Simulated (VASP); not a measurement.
Ta2B2C3:

```xyz
7
Lattice="2.9144 0.0000 0.0000 -1.4572 2.5239 0.0000 0.0000 0.0000 11.6243" Properties=species:S:1:pos:R:3 pbc="T T T"
Ta    0.0000    1.6826    1.4250
Ta    1.4572    0.8413   10.1993
B     0.0000    0.0000    3.3308
B     0.0000    0.0000    8.2935
C     0.0000    1.6826    8.3528
C     1.4572    0.8413    3.2715
C     0.0000    0.0000    0.0000
```

* Program: VASP 6.6.1
* Task: relaxation of shape and atoms at fixed volume
* Functional: PBE
* Potentials or basis: VASP PAW PBE potentials, release 64 (Ta_pv, B, C)
* Cutoff: 600 eV
* k mesh: 12 × 12 × 4
* Occupations: gaussian, width 0.1 eV
* Spin: no spin polarisation

At the start: pressure -8.1 GPa; volume 12.21 Å³/atom.

**Question.** How do energy, volume and symmetry change on relaxing?

**Answer.** Over 10 steps the energy falls by 10.8 meV/atom; space group P-3m1 (No. 164, to 0.1 Å) before and after.

The path:
| step | energy change (eV) | largest force (eV/Å) | pressure (GPa) | volume (Å³) |
| --- | --- | --- | --- | --- |
| 1 | 0.0000 | 0.2791 | -8.08 | 85.50 |
| 2 | -0.0200 | 0.2440 | -6.64 | 85.50 |
| 3 | -0.0236 | 0.2891 | -5.73 | 85.50 |
| 4 | -0.0416 | 0.2502 | -4.71 | 85.50 |
| 5 | -0.0712 | 0.1875 | -1.52 | 85.50 |
| 6 | -0.0724 | 0.2520 | -0.66 | 85.50 |
| 7 | -0.0675 | 0.4354 | 0.75 | 85.50 |
| 8 | -0.0755 | 0.0365 | -0.13 | 85.50 |
| 9 | -0.0755 | 0.0236 | -0.09 | 85.50 |
| 10 | -0.0756 | 0.0027 | -0.11 | 85.50 |

Final structure:
```
Ta B C
1.0
     2.87913    0.00000    0.00000
    -1.43957    2.49340    0.00000
     0.00000    0.00000   11.91066
Ta B C
2 2 3
Direct
  0.33333 0.66667 0.11833
  0.66667 0.33333 0.88167
  0.00000 0.00000 0.27665
  0.00000 0.00000 0.72335
  0.33333 0.66667 0.72825
  0.66667 0.33333 0.27175
  0.00000 0.00000 0.00000
```

Caveat: this functional lacks dispersion, which binds layers or chains, so the pressure and a relaxed spacing across them are unreliable.

The PBE cell relaxation behind this (7 atoms in its input) took 28 min on one MPI rank of virtual AMD Turin. The command was `mpirun -np 1 vasp_std > vasp.out`. The host was shared with other jobs, which can slow a run.
